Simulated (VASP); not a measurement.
Input of a VASP 6.6.1 run:

Contents of INCAR:

```
SYSTEM = Ga4AsP3
PREC     = Accurate       ! precision mode
ENCUT    = 520            ! plane-wave cutoff, eV
EDIFF    = 1E-6           ! SCF threshold, eV
ISMEAR   = 0              ! smearing method
SIGMA    = 0.1            ! smearing width, eV
LREAL    = .False.        ! projectors in reciprocal space
LASPH    = .True.         ! aspherical terms in the spheres
NELM     = 60             ! most SCF steps
ALGO     = Normal         ! electronic algorithm
ISIF     = 2              ! what is computed and relaxed
LWAVE    = .False.        ! write WAVECAR
LCHARG   = .True.         ! write CHGCAR
GGA      = PE             ! functional
LELF     = .True.         ! ELF
LVHAR    = .True.       
NBANDS   = 46             ! bands
```

KPOINTS

```
regular mesh
0
Gamma
  4 4 4
  0 0 0
```

The input POSCAR:

```
Ga4AsP3
1.0
    5.4080245900      0.0000000000      0.0000000000
    0.0000000000      5.4080245900      0.0000000000
    0.0000000000      0.0000000000      5.4080245900
Ga P As
4 3 1
Direct
    0.7500000000      0.7500000000      0.7500000000
    0.7500000000      0.2500000000      0.2500000000
    0.2500000000      0.7500000000      0.2500000000
    0.2500000000      0.2500000000      0.7500000000
    0.5000000000      0.5000000000      0.0000000000
    0.5000000000      0.0000000000      0.5000000000
    0.0000000000      0.5000000000      0.5000000000
    0.0000000000      0.0000000000      0.0000000000
```

Potentials or basis: VASP PAW PBE potentials, release 64 (Ga_d, P, As).

The run is started by

```bash
$ cat potpaw_PBE.64/Ga_d/POTCAR potpaw_PBE.64/P/POTCAR potpaw_PBE.64/As/POTCAR > POTCAR
$ mpirun -np 1 vasp_std > vasp.out
```

Q: What does it give for the pressure?

A: 7.7 GPa.

Q: Predict the band gap on the k mesh.

A: 1.50 eV.

Caveat: the cell stands under pressure. A k mesh can miss the band edges.

Run time: the PBE single point behind this (8 atoms in its input) took 33 s on one MPI rank of Intel Xeon 6975P-C (Granite Rapids). The host was shared, so the time is rough.
